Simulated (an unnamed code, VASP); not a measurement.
## C17O: VASP beside the unnamed code

Contents of INCAR:

```
PREC = Accurate
ENCUT = 520
EDIFF = 1E-7
ISMEAR = 0
SIGMA = 0.05
LREAL = Auto
LASPH = T
NELM = 100
ALGO = Normal
ISIF = 2
LWAVE = F
LCHARG = F
LDIPOL = T
IDIPOL = 3
DIPOL = 0.5 0.5 0.311
GGA = PE
IVDW = 12
NBANDS = 52
```

The input KPOINTS:

```
regular mesh
0
Gamma
  6 6 1
```

The input POSCAR:

```
C17O
1.0
    4.9298867130      0.0000000000      0.0000000000
   -0.0081547558      4.4132984516      0.0000000000
    0.0000000000      0.0000000000     23.6650337471
C O
17 1
Direct
    0.3745684085      0.7405378974      0.1690257467
    0.8745684085      0.7405378974      0.1690257467
    0.1243974091      0.6365956441      0.1920114160
    0.6243974091      0.6365956441      0.1920114160
    0.1240513173      0.4291046681      0.2380452569
    0.6240513173      0.4291046681      0.2380452569
    0.3738803179      0.3251624149      0.2610309261
    0.8738803179      0.3251624149      0.2610309261
    0.3735338584      0.1126520408      0.3070664644
    0.8735338584      0.1126520408      0.3070664644
    0.1233638388      0.0072945126      0.3289983678
    0.6233638388      0.0072945126      0.3289983678
    0.1229920122      0.7810454900      0.3748118563
    0.6229920122      0.7810454900      0.3748118563
    0.3728273188      0.6826774530      0.3936201337
    0.8728273188      0.6826774530      0.3936201337
    0.4978273188      0.9326774530      0.5563074149
    0.4978273188      0.9326774530      0.5077125127
```

Input for the unnamed code:

```yaml
crystal:
  lattice:
    - [4.929886713, 0.0, 0.0]
    - [-0.0081547558, 4.4132984516, 0.0]
    - [0.0, 0.0, 23.6650337471]
  atoms:
    - { symbol: C, position: [0.3745684085, 0.7405378974, 0.1690257467] }
    - { symbol: C, position: [0.8745684085, 0.7405378974, 0.1690257467] }
    - { symbol: C, position: [0.1243974091, 0.6365956441, 0.192011416] }
    - { symbol: C, position: [0.6243974091, 0.6365956441, 0.192011416] }
    - { symbol: C, position: [0.1240513173, 0.4291046681, 0.2380452569] }
    - { symbol: C, position: [0.6240513173, 0.4291046681, 0.2380452569] }
    - { symbol: C, position: [0.3738803179, 0.3251624149, 0.2610309261] }
    - { symbol: C, position: [0.8738803179, 0.3251624149, 0.2610309261] }
    - { symbol: C, position: [0.3735338584, 0.1126520408, 0.3070664644] }
    - { symbol: C, position: [0.8735338584, 0.1126520408, 0.3070664644] }
    - { symbol: C, position: [0.1233638388, 0.0072945126, 0.3289983678] }
    - { symbol: C, position: [0.6233638388, 0.0072945126, 0.3289983678] }
    - { symbol: C, position: [0.1229920122, 0.78104549, 0.3748118563] }
    - { symbol: C, position: [0.6229920122, 0.78104549, 0.3748118563] }
    - { symbol: C, position: [0.3728273188, 0.682677453, 0.3936201337] }
    - { symbol: C, position: [0.8728273188, 0.682677453, 0.3936201337] }
    - { symbol: O, position: [0.4978273188, 0.932677453, 0.5077125127] }
    - { symbol: C, position: [0.4978273188, 0.932677453, 0.5563074149] }
basis:
  ecutwfc: 420
kpoints:
  mp_grid: { grid: [6, 6, 1] }
hamiltonian:
  xc: pbe
  pseudopotentials: { kind: paw, paw: { folder: soft_1 } }
  dispersion: d3bj
scf:
  occupations: { method: gaussian, width: 0.05 }
output:
  forces: true
  eigenvalues: true
efield:
  axis: 3
  dipole_correction: true
  ramp_width: 0.04
```

Alike in both runs: task single point; functional PBE; dispersion D3(BJ); k mesh 6 × 6 × 1; occupations gaussian, width 0.05 eV; no spin polarisation.

```csv
,VASP,unnamed code
version,VASP 6.6.1,unnamed code
potentials or method,"VASP PAW PBE potentials, release 64 (C, O)","scalar-relativistic, plane waves, PAW"
plane-wave cutoff (eV),520,420
valence electrons in the cell,74,74
```

|  | VASP | unnamed code | unnamed code less VASP |
| --- | --- | --- | --- |
| gap on the k mesh at the Fermi level (eV) | none | none | - |
| rms of the force components (eV/Å) | 0.738 | 0.791 | +0.0524 |

A gap of «none» marks a metal or a gap that the smearing closes.

Noted on VASP's run: the standard files for N, O and F lose accuracy on very short bonds.

How long it took:

|  | VASP | unnamed code |
| --- | --- | --- |
| wall time | not given | 100 s |
| run on | 1 core | 1 thread |
| processor | Intel Xeon Platinum 8259CL (Skylake/Cascade Lake) | Arm Neoverse V2 |
| launch command | `mpirun -np 1 vasp_std > vasp.out` | `dft run input.yaml --threads 1 --pin off --max-ram 3072MiB --backend cpu --events-out ev --progress --plain --runs-dir out` |

Each run was timed once on a host shared with other jobs, which can slow it. A run may also have computed things that aren't shown. The unnamed code was a development build.
